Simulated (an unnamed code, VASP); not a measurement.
Two plane-wave programs on Sn2HO2

```
Sn O H
1.0
     3.82016    0.00000    0.00000
     0.00000    3.82016    0.00000
     0.00000    0.00000   19.36304
Sn O H
2 2 1
Direct
  0.75000 0.25000 0.20658
  0.25000 0.75000 0.32862
  0.25000 0.25000 0.26760
  0.75000 0.75000 0.26760
  0.37500 0.87500 0.44224
```

Alike in both runs: task single point; functional PBE; dispersion D3(BJ); k mesh 7 × 7 × 1; occupations gaussian, width 0.05 eV; collinear spin.

```csv
,VASP,unnamed code
version,VASP 6.6.1,unnamed code
potentials or method,"VASP PAW PBE potentials, release 64 (Sn_d, O, H)","scalar-relativistic, plane waves, PAW"
plane-wave cutoff (eV),520,420
valence electrons in the cell,41,41
```

```tsv
	VASP	unnamed code	unnamed code less VASP
gap on the k mesh at the Fermi level (eV)	0.61	0.63	+0.013
least direct gap on the mesh (eV)	0.99	1.00	+0.008
rms of the force components (eV/Å)	0.179	0.165	-0.0135
net moment per atom (μB)	0.20	0.20	0.000
size of the moment on the site where the two differ most (μB)	0.26	0.49	+0.231
```

Site moments also hang on the region over which each program counts them.

Cost of the runs:

|  | VASP | unnamed code |
| --- | --- | --- |
| wall time | not given | 40 s |
| run on | 1 core | 1 thread |
| processor | AMD EPYC 9755 | Arm Neoverse V1 |
| launch command | `mpirun -np 1 vasp_std > vasp.out` | `dft run input.yaml --threads 1 --pin off --max-ram 3072MiB --backend cpu --events-out ev --progress --plain --runs-dir out` |

Each run was timed once on a host shared with other jobs, which can slow it. A run may also have computed things that aren't shown. The unnamed code was a development build.
